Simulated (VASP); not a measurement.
Wanted: the native input for a VASP 6.6.1 run.

- Task: single point
- Functional: PBEsol
- Potentials or basis: VASP PAW PBE potentials, release 64 (O, V_sv, Sr_sv)
- Cutoff: 600 eV
- k mesh: 5 × 5 × 5
- Occupations: fermi-dirac, width 0.1 eV
- Spin: no spin polarisation
- Dipole correction: no
- Further INCAR settings: ALGO = Normal; EDIFF = 1e-06; NBANDS = 28

The structure of SrVO3 lies in POSCAR:

```
SrVO3
1.0
    3.8122876914      0.0000000000      0.0000000000
    0.0000000000      3.8122876914      0.0000000000
    0.0000000000      0.0000000000      3.8122876914
O V Sr
3 1 1
Direct
    0.5000000000      0.5000000000      0.0000000000
    0.0000000000      0.5000000000      0.5000000000
    0.5000000000      0.0000000000      0.5000000000
    0.5000000000      0.5000000000      0.5000000000
    0.0000000000      0.0000000000      0.0000000000
```

The input as run:

INCAR

```
PREC = Accurate ; ENCUT = 600
EDIFF = 1E-6 ; ISMEAR = -1
SIGMA = 0.1 ; LREAL = F
LASPH = T ; NELM = 120
ALGO = Normal ; ISIF = 2
LWAVE = F ; LCHARG = F
GGA = PS ; NBANDS = 28
GGA_COMPAT = F
```

KPOINTS

```
regular mesh
0
Gamma
  5 5 5
```

Potentials or basis: VASP PAW PBE potentials, release 64 (O, V_sv, Sr_sv).

The run is started by

```bash
$ cat potpaw_PBE.64/O/POTCAR potpaw_PBE.64/V_sv/POTCAR potpaw_PBE.64/Sr_sv/POTCAR > POTCAR
$ mpirun -np 1 vasp_std > vasp.out
```

Results of the run:

```json
{"Pressure": "0.7 GPa", "Band gap on the k mesh": "zero (an odd number of electrons rules out a gap without spin polarisation)"}
```

Caveat: the PAW data sets were made with another functional, which shifts forces and pressure a little; an odd number of electrons without spin polarisation forces a metal; a magnetic or distorted state may lie lower; the run has no spin polarisation; semilocal functionals often make such compounds metallic where correlation or magnetic order opens a gap, which also shifts bond lengths.

Run time: 43 s on 1 thread of Intel Xeon 8259CL (shared host), peak memory 0.18 GiB.
